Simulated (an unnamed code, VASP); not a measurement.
Two plane-wave programs on NiO

INCAR

```
SYSTEM = NiO
ALGO     = Normal         ! electronic algorithm
EDIFF    = 1E-7           ! SCF threshold, eV
ENCUT    = 520            ! plane-wave cutoff, eV
GGA      = PE             ! functional
ISIF     = 2              ! what is computed and relaxed
ISMEAR   = 0              ! smearing method
ISPIN    = 2              ! spin polarisation
LASPH    = .TRUE.         ! aspherical terms in the spheres
LCHARG   = .FALSE.        ! write CHGCAR
LDAU     = .TRUE.         ! DFT+U
LDAUJ    = 0 0          
LDAUL    = 2 -1           ! shell
LDAUPRINT= 1            
LDAUTYPE = 2            
LDAUU    = 6.2 0          ! U, eV
LMAXMIX  = 4              ! l up to which the mixer works
LORBIT   = 11             ! projections on sites
LREAL    = .FALSE.        ! projectors in reciprocal space
LWAVE    = .FALSE.        ! write WAVECAR
MAGMOM   = 2 2 0 0        ! initial moments
NBANDS   = 28             ! bands
NELM     = 150            ! most SCF steps
PREC     = Accurate       ! precision mode
SIGMA    = 0.05           ! smearing width, eV
```

KPOINTS

```
k-points
0
G
  9 5 7
  0 0 0
```

The input POSCAR:

```
NiO
1.0
   -1.4758484400     -0.8520815000     -2.4056700000
    1.4758484400      0.8520815000     -4.8113400000
    1.4758484400     -2.5562444900      0.0000000000
Ni O
2 2
Direct
    0.0000000000      0.0000000000      0.0000000000
    0.0000000000      0.5000000000      0.5000000000
    0.5000000000      0.0000000000      0.5000000000
    0.5000000000      0.5000000000      0.0000000000
```

Input for the unnamed code:

```yaml
crystal:
  lattice:
    - [-1.47584844, -0.8520815, -2.40567]
    - [1.47584844, 0.8520815, -4.81134]
    - [1.47584844, -2.55624449, 0.0]
  atoms:
    - { symbol: Ni, position: [0.0, 0.0, 0.0], spin: 2.0 }
    - { symbol: Ni, position: [0.0, 0.5, 0.5], spin: 2.0 }
    - { symbol: O, position: [0.5, 0.0, 0.5] }
    - { symbol: O, position: [0.5, 0.5, 0.0] }
magnetization:
  spin_polarized: true
hamiltonian:
  xc: pbe
  pseudopotentials: { kind: paw }
  hubbard: { sites: [{ species: Ni, l: d, u_eff: 6.2 }] }
basis:
  ecutwfc: 420
kpoints:
  mp_grid: { grid: [9, 5, 7] }
scf:
  occupations: { method: gaussian, width: 0.05 }
  lower_state_search: "off"
output:
  forces: true
  stress: true
```

Alike in both runs: task single point; functional PBE; k mesh 9 × 5 × 7; occupations gaussian, width 0.05 eV; collinear spin; Hubbard terms Ni d U = 6.2 eV.

|  | VASP | unnamed code |
| --- | --- | --- |
| version | VASP 6.6.1 | unnamed code |
| potentials or method | VASP PAW PBE potentials, release 64 (Ni, O) | PAW, plane waves, scalar-relativistic |
| plane-wave cutoff (eV) | 520 | 420 |
| valence electrons in the cell | 32 | 48 |

The unnamed code gave:

* pressure (GPa): 14.3
* traceless stress, the component that is largest in VASP (GPa): 0.21
* net moment per atom (μB): 1.00
* size of the moment on the site where the two differ most (μB): 1.72

Which values does VASP return?

Pressure (GPa): 3.4; traceless stress, the component that is largest in VASP (GPa): 0.23; net moment per atom (μB): 1.00; size of the moment on the site where the two differ most (μB): 1.82.

Site moments also hang on the region over which each program counts them. The programs project onto different local orbitals, so the same U acts differently, and such runs can settle in different states. VASP's potentials hold 32 valence electrons a cell and the unnamed code's 48, so a difference there can come from the potentials and not from the codes.
